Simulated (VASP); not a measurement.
Crystal: TiS2.

```
Ti S
1.0
     3.41200    0.00000    0.00000
    -1.70600    2.95488    0.00000
     0.00000    0.00000    5.69500
Ti S
1 2
Cartesian
  0.0000 0.0000 0.0000
  1.7060 0.9850 4.2713
  0.0000 1.9699 1.4238
```

Program: VASP 6.6.1. Alike in all runs: task single point; potentials or basis VASP PAW PBE potentials, release 64 (Ti_sv, S); no spin polarisation; cell as given.

Q: Order these runs on this cell by their pressure, lowest first.
A. level PBE-based screened hybrid with 25 % exact exchange; k mesh 5 × 5 × 3; cutoff (eV) 400; smearing fermi-dirac 0.05 eV; grid for exact exchange (PRECFOCK) Normal; share of exact exchange 0.25; screening parameter 0.3 1/Å
B. level PBEsol-based screened hybrid with 25 % exact exchange; k mesh 5 × 5 × 3; cutoff (eV) 400; smearing fermi-dirac 0.05 eV; grid for exact exchange (PRECFOCK) Normal; share of exact exchange 0.25; screening parameter 0.207 1/Å
C. level PBEsol+D3(BJ); k mesh 9 × 9 × 5; cutoff (eV) 500; smearing tetrahedron

A: C (-6.3 GPa), B (-4.0 GPa), A (-1.2 GPa).

Caveats: some runs use coarse meshes; the PAW data sets were made with another functional, which shifts forces and pressure a little; the cell stands under tension (at least some runs); tetrahedron occupations give inexact forces and stress in metals (at least some runs).

Run times: 3 timed runs behind this (inputs of 3 atoms) took 2.1 to 9.6 min of wall time each, on one MPI rank of AMD EPYC 7571 or virtual AMD Turin. Of these: PBEsol+D3(BJ) single point, 2.1 min. Launch command: `mpirun -np 1 vasp_std > vasp.out`. The hosts were shared with other jobs, which can slow a run.
